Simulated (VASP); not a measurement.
Input of a VASP 6.6.1 run:

File INCAR:

```
SYSTEM = Mg3ZrN
ALGO = Normal ; EDIFF = 1E-6
ENCUT = 600 ; GGA = PE
GGA_COMPAT = .False. ; ISIF = 2
ISMEAR = 0 ; LASPH = .True.
LCHARG = .False. ; LREAL = .False.
LWAVE = .False. ; NBANDS = 20
NELM = 120 ; PREC = Accurate
SIGMA = 0.2
```

Contents of KPOINTS:

```
k-points
0
Gamma
  4 4 4
  0 0 0
```

POSCAR

```
Mg3ZrN
1.0
    2.5885079967      1.4944757887      5.3611063484
   -2.5885079967      1.4944757887      5.3611063484
    0.0000000000     -2.9889515773      5.3611063484
Mg Zr N
3 1 1
Direct
    0.0000000000      0.0000000000      0.5000000000
    0.5000000000      0.0000000000      0.0000000000
    0.0000000000      0.5000000000      0.0000000000
    0.0000000000      0.0000000000      0.0000000000
    0.5000000000      0.5000000000      0.5000000000
```

Potentials or basis: VASP PAW PBE potentials, release 64 (Mg, Zr_sv, N).

Launch:

```sh
$ cat potpaw_PBE.64/Mg/POTCAR potpaw_PBE.64/Zr_sv/POTCAR potpaw_PBE.64/N/POTCAR > POTCAR
$ mpirun -np 1 vasp_std > vasp.out
```

(1) Estimate the pressure.

(2) Predict the band gap on the k mesh.

## Answers

(1) -0.1 GPa.

(2) zero (an odd number of electrons rules out a gap without spin polarisation).

Caveat: the k points lie up to 0.36 Å⁻¹ apart, too coarse for converged energies and pressures of a metal.

The PBE single point behind this (5 atoms in its input) needed 79 s of wall time on one MPI rank of Intel Xeon 8481C. The host was shared, so the time is rough.
